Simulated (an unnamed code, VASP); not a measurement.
## One calculation of TiO, two programs

```xyz
6
Lattice="4.0335 0.0000 0.0000 0.0000 4.0335 0.0000 0.0000 0.0000 4.0335" Properties=species:S:1:pos:R:3 pbc="T T T"
Ti    2.0168    2.0168    0.0000
Ti    0.0000    2.0168    2.0168
Ti    2.0168    0.0000    2.0168
O     0.0000    2.0168    0.0000
O     2.0168    0.0000    0.0000
O     0.0000    0.0000    2.0168
```

Alike in both runs: functional PBEsol; k mesh 10 × 10 × 10; occupations gaussian, width 0.1 eV; no spin polarisation.

The unnamed code relaxed the structure, and its values are those at the end. VASP's run is a single point on that final structure, the one shown.

```csv
,VASP,unnamed code
version,VASP 6.6.1,unnamed code
potentials or method,"VASP PAW PBE potentials, release 64 (Ti_sv, O)","scalar-relativistic, plane waves, PAW"
plane-wave cutoff (eV),520,420
valence electrons in the cell,54,54
```

The unnamed code gave:

* gap on the k mesh at the Fermi level (eV): none
* pressure (GPa): 0.0

Task: Which values does VASP return?

Result: gap on the k mesh at the Fermi level (eV): none; pressure (GPa): 0.5.

VASP's potentials were made for PBE, not for PBEsol. A gap of «none» marks a metal or a gap that the smearing closes.

How long it took:

- unnamed code: 14 s of wall time on 1 thread of an AMD EPYC 9R45 (Zen 5), started by `dft run input.yaml --threads 1 --pin off --max-ram 2560MiB --backend cpu --events-out ev --progress --plain --runs-dir out`.

Each run was timed once on a host shared with other jobs, which can slow it. The unnamed code's time covers its whole relaxation, of 7 steps. The unnamed code was a development build.
